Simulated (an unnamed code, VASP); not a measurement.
# Two plane-wave programs on SiNi3

```
CELL_PARAMETERS angstrom
3.54200 0.00000 0.00000
0.00000 3.54200 0.00000
0.00000 0.00000 3.54200
ATOMIC_POSITIONS crystal
Ni 0.50000 0.50000 0.00000
Ni 0.50000 0.00000 0.50000
Ni 0.00000 0.50000 0.50000
Si 0.00000 0.00000 0.00000
```

Alike in both runs: functional RPBE; k mesh 8 × 8 × 8; occupations fermi-dirac, width 0.05 eV; collinear spin.

|  | VASP | unnamed code |
| --- | --- | --- |
| version | VASP 6.6.1 | unnamed code |
| potentials or method | VASP PAW PBE potentials, release 64 (Ni, Si) | unnamed-code PAW |
| plane-wave cutoff (eV) | 520 | 420 |
| valence electrons in the cell | 34 | 58 |
| task | single point | band structure |

```tsv
	VASP	unnamed code	unnamed code less VASP
gap on the k mesh at the Fermi level (eV)	none	none	-
pressure (GPa)	-1.4	-1.4	+0.02
net moment per atom (μB)	0.00	0.00	0.000
```

VASP's potentials were made for PBE, not for RPBE. A gap of «none» marks a metal or a gap that the smearing closes. VASP's potentials hold 34 valence electrons a cell and the unnamed code's 58, so a difference there can come from the potentials and not from the codes.

Time and hardware:

|  | VASP | unnamed code |
| --- | --- | --- |
| wall time | not given | 14 s |
| run on | 1 core | 1 thread |
| processor | Intel Xeon 6975P-C (Granite Rapids) | Intel Xeon at 2.3 GHz |
| launch command | `mpirun -np 1 vasp_std > vasp.out` | `dft run input.yaml --threads 1 --pin off --max-ram 3584MiB --backend cpu --events-out ev --progress --plain --runs-dir out` |

Each run was timed once on a host shared with other jobs, which can slow it. A time includes anything else that the run computed. The unnamed code was a development build.
